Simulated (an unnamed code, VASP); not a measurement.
## Two plane-wave programs on FePt

File INCAR:

```
ALGO = Fast
EDIFF = 1E-6
ENCUT = 520
GGA = PE
ISIF = 2
ISMEAR = 0
ISPIN = 2
LASPH = T
LCHARG = F
LMAXMIX = 4
LORBIT = 11
LREAL = F
LWAVE = F
MAGMOM = 3.27 0.45
NBANDS = 20
NELM = 150
PREC = Accurate
SIGMA = 0.15
```

File KPOINTS:

```
k-points
0
Gamma
  18 18 14
```

POSCAR

```
FePt
1.0
    2.7216540008      0.0000000000      0.0000000000
    0.0000000000      2.7216540008      0.0000000000
    0.0000000000      0.0000000000      3.7000000000
Fe Pt
1 1
Direct
    0.5000000000      0.5000000000      0.5000000000
    0.0000000000      0.0000000000     -0.0675675676
```

Input for the unnamed code:

```yaml
crystal:
  lattice:
    - [2.7216540008, 0.0, 0.0]
    - [0.0, 2.7216540008, 0.0]
    - [0.0, 0.0, 3.7]
  atoms:
    - { symbol: Fe, position: [0.5, 0.5, 0.5], spin: 3.27 }
    - { symbol: Pt, position: [0.0, 0.0, -0.0675675676], spin: 0.45 }
basis:
  ecutwfc: 420
kpoints:
  mp_grid: { grid: [18, 18, 14] }
hamiltonian:
  xc: pbe
scf:
  occupations: { method: gaussian, width: 0.15 }
output:
  forces: true
  stress: true
  eigenvalues: true
  populations: true
magnetization:
  spin_polarized: true
```

Change from the starting cell: all Pt atoms moved -0.250 Å, as atom 2 along Cartesian [0 0 1].

Alike in both runs: task single point; functional PBE; k mesh 18 × 18 × 14; occupations gaussian, width 0.15 eV; collinear spin.

```csv
,VASP,unnamed code
version,VASP 6.6.1,unnamed code
potentials or method,"VASP PAW PBE potentials, release 64 (Fe, Pt)","scalar-relativistic, plane waves, PAW"
plane-wave cutoff (eV),520,420
valence electrons in the cell,18,34
```

```tsv
	VASP	unnamed code	unnamed code less VASP
gap on the k mesh at the Fermi level (eV)	none	none	-
pressure (GPa)	11.5	11.9	+0.38
traceless stress, the component that is largest in VASP (GPa)	0.91	0.92	+0.009
rms of the force components (eV/Å)	1.409	1.428	+0.0186
net moment per atom (μB)	1.62	1.62	+0.002
size of the moment on the site where the two differ most (μB)	0.35	0.41	+0.060
```

Site moments also hang on the region over which each program counts them. Atom by atom the forces differ by 0.019 eV/Å (rms over components). A gap of «none» marks a metal or a gap that the smearing closes. VASP's potentials hold 18 valence electrons a cell and the unnamed code's 34, so a difference there can come from the potentials and not from the codes.

Neither program's run includes spin-orbit coupling.

Cost of the runs:

- unnamed code: 66 s of wall time on 1 thread of a virtual AMD Turin (Zen 5), started by `dft run input.yaml --threads 1 --pin off --max-ram 2560MiB --backend cpu --events-out ev --progress --plain --runs-dir out`.

Each time is that of a single run on a host shared with other jobs, which can slow it. A run may also have computed things that aren't shown. The unnamed code was a development build. These times show the scale of the cost.
